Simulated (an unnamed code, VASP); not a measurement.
SrTe: VASP beside the unnamed code

```
Sr Te
1.0
     4.75126    0.00000    0.00000
     0.00000    4.75126    0.00000
     0.00000    0.00000   30.79822
Sr Te
6 6
Direct
  0.00000 0.00000 0.23079
  0.50000 0.50000 0.33522
  0.00000 0.00000 0.44597
  0.50000 0.50000 0.55403
  0.00000 0.00000 0.66478
  0.50000 0.50000 0.76921
  0.50000 0.50000 0.22524
  0.00000 0.00000 0.33720
  0.50000 0.50000 0.44504
  0.00000 0.00000 0.55496
  0.50000 0.50000 0.66280
  0.00000 0.00000 0.77476
```

Alike in both runs: functional PBE; k mesh 6 × 6 × 1; occupations gaussian, width 0.03 eV; no spin polarisation.

The unnamed code relaxed the structure, and its values are those at the end. VASP's run is a single point on that final structure, the one shown.

```csv
,VASP,unnamed code
version,VASP 6.6.1,unnamed code
potentials or method,"VASP PAW PBE potentials, release 64 (Sr_sv, Te), cutoff 400 eV","scalar-relativistic, plane waves, PAW"
valence electrons in the cell,96,156
```

|  | VASP | unnamed code | unnamed code less VASP |
| --- | --- | --- | --- |
| gap on the k mesh at the Fermi level (eV) | 1.83 | 1.85 | +0.022 |
| least direct gap on the mesh (eV) | 1.83 | 1.85 | +0.022 |

The functional is the same, so the differences come from potentials, cutoffs and numerics. VASP's potentials hold 96 valence electrons a cell and the unnamed code's 156, so a difference there can come from the potentials and not from the codes. The unnamed code's warnings: vacuum density over bound, xc potential rough in thin density.

Neither program's run includes spin-orbit coupling.

Run times:

|  | VASP | unnamed code |
| --- | --- | --- |
| wall time | not given | 68 s |
| run on | 1 core | 4 threads |
| processor | Intel Xeon Platinum 8559C (Emerald Rapids) | Intel Xeon Platinum 8259CL (Skylake/Cascade Lake) |
| launch command | `mpirun -np 1 vasp_std > vasp.out` | `dft run input.yaml --threads 4 --pin off --max-ram 12288MiB --backend cpu --events-out ev --progress --plain --runs-dir out` |

Each time is that of a single run on a shared host, so it is rough. The unnamed code's time covers its whole relaxation, of 4 steps. The unnamed code was a development build. These times show the scale of the cost.
